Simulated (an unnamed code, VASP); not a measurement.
ScAlN2 in VASP and in the unnamed code

```
Sc Al N
1.0
     3.17836    0.00000    0.00000
    -1.58918    2.75254    0.00000
     0.00000    0.00000    5.24706
Sc Al N
1 1 2
Direct
  0.00000 0.00000 0.05594
  0.33333 0.66667 0.58516
  0.33333 0.66667 0.23594
  0.66667 0.33333 0.73296
```

Alike in both runs: functional PBE; k mesh 5 × 5 × 3; occupations gaussian, width 0.15 eV; no spin polarisation.

The unnamed code relaxed the structure, and its values are those at the end. VASP's run is a single point on that final structure, the one shown.

|  | VASP | unnamed code |
| --- | --- | --- |
| version | VASP 6.6.1 | unnamed code |
| potentials or method | VASP PAW PBE potentials, release 64 (Sc_sv, Al, N_h), cutoff 1330 eV | scalar-relativistic, plane waves, PAW |
| valence electrons in the cell | 24 | 24 |

|  | VASP | unnamed code | unnamed code less VASP |
| --- | --- | --- | --- |
| gap on the k mesh at the Fermi level (eV) | 3.02 | 3.03 | +0.007 |
| least direct gap on the mesh (eV) | 3.40 | 3.40 | +0.005 |
| pressure (GPa) | 0.4 | 0.0 | -0.38 |
| rms of the force components (eV/Å) | 0.050 | 0.020 | -0.0302 |

The functional is the same, so the differences come from potentials, cutoffs and numerics.

The k mesh is coarse, so the values compare programs but aren't converged.

Run times:

|  | VASP | unnamed code |
| --- | --- | --- |
| wall time | not given | 5.2 s |
| run on | 1 core | 1 thread |
| processor | Intel Xeon Platinum 8175M (Skylake/Cascade Lake) | Intel Xeon 6975P-C (Granite Rapids) |
| launch command | `mpirun -np 1 vasp_std > vasp.out` | `dft run input.yaml --threads 1 --pin off --max-ram 2560MiB --backend cpu --events-out ev --progress --plain --runs-dir out` |

Each time is that of a single run on a shared host, so it is rough. The unnamed code's time covers its whole relaxation, of 7 steps. The unnamed code was a development build.
